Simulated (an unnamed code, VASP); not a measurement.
**One calculation of ZrGa3, two programs**

File INCAR:

```
SYSTEM = ZrGa3
  PREC = Accurate
  ENCUT = 520
  EDIFF = 1E-8
  ISMEAR = -1
  SIGMA = 0.03
  LREAL = .False.
  LASPH = .True.
  NELM = 80
  ALGO = Normal
  ISIF = 2
  LWAVE = .False.
  LCHARG = .False.
  LEFG = .True.
  NBANDS = 34
```

The input KPOINTS:

```
regular mesh
0
Gamma
  12 12 12
  0 0 0
```

File POSCAR:

```
ZrGa3
1.0
   -2.0116279963      2.0116279963      4.4219342180
    2.0116279963     -2.0116279963      4.4219342180
    2.0116279963      2.0116279963     -4.4219342180
Zr Ga
1 3
Direct
    0.0000000000      0.0000000000      0.0000000000
    0.5000000000      0.5000000000      0.0000000000
    0.7500000000      0.2500000000      0.5000000000
    0.2500000000      0.7500000000      0.5000000000
```

Input for the unnamed code:

```yaml
crystal:
  lattice:
    - [-2.0116279963, 2.0116279963, 4.421934218]
    - [2.0116279963, -2.0116279963, 4.421934218]
    - [2.0116279963, 2.0116279963, -4.421934218]
  atoms:
    - { symbol: Zr, position: [0.0, 0.0, 0.0] }
    - { symbol: Ga, position: [0.5, 0.5, 0.0] }
    - { symbol: Ga, position: [0.75, 0.25, 0.5] }
    - { symbol: Ga, position: [0.25, 0.75, 0.5] }
kpoints:
  mp_grid: { grid: [12, 12, 12] }
scf:
  occupations: { method: fermi_dirac, width: 0.03 }
hamiltonian:
  xc: lda
  pseudopotentials: { kind: all_electron, datasets: crystal }
output:
  forces: true
  stress: true
  eigenvalues: true
  efg: { contact_densities: true }
```

Change from the starting cell: volume scaled by 1.04, crystal datasets.

Alike in both runs: task electric field gradients; functional LDA; k mesh 12 × 12 × 12; occupations fermi-dirac, width 0.03 eV; no spin polarisation.

|  | VASP | unnamed code |
| --- | --- | --- |
| version | VASP 6.6.1 | unnamed code |
| potentials or method | VASP PAW LDA potentials, release 64 (Zr_sv, Ga_d), cutoff 520 eV | all-electron PAW with datasets made for the crystal, scalar-relativistic |

VASP gave:

| Item | Value |
| --- | --- |
| pressure (GPa) | -8.4 |
| traceless stress, the component that is largest in VASP (GPa) | 5.87 |
| size of Vzz on the site where it differs most (V/Å²) | 94.6 |

Estimate the unnamed code's values.

pressure (GPa): -8.6; traceless stress, the component that is largest in VASP (GPa): 5.86; size of Vzz on the site where it differs most (V/Å²): 97.2.

LDA's correlation is that of Perdew and Zunger in VASP and of Perdew and Wang (1992) in the unnamed code. The unnamed code ran all-electron here, and VASP with PAW potentials.

Time and hardware:

|  | unnamed code | VASP |
| --- | --- | --- |
| wall time | 56 s | not given |
| run on | 1 thread | 1 core |
| processor | Arm Neoverse V2 | Intel Xeon Platinum 8259CL (Skylake/Cascade Lake) |
| launch command | `dft run input.yaml --threads 1 --pin off --max-ram 4096MiB --backend cpu --events-out ev --progress --plain --runs-dir out` | `mpirun -np 1 vasp_std > vasp.out` |

Each time is that of a single run on a host shared with other jobs, which can slow it. A run may also have computed things that aren't shown. The unnamed code was a development build. These times show the scale of the cost.
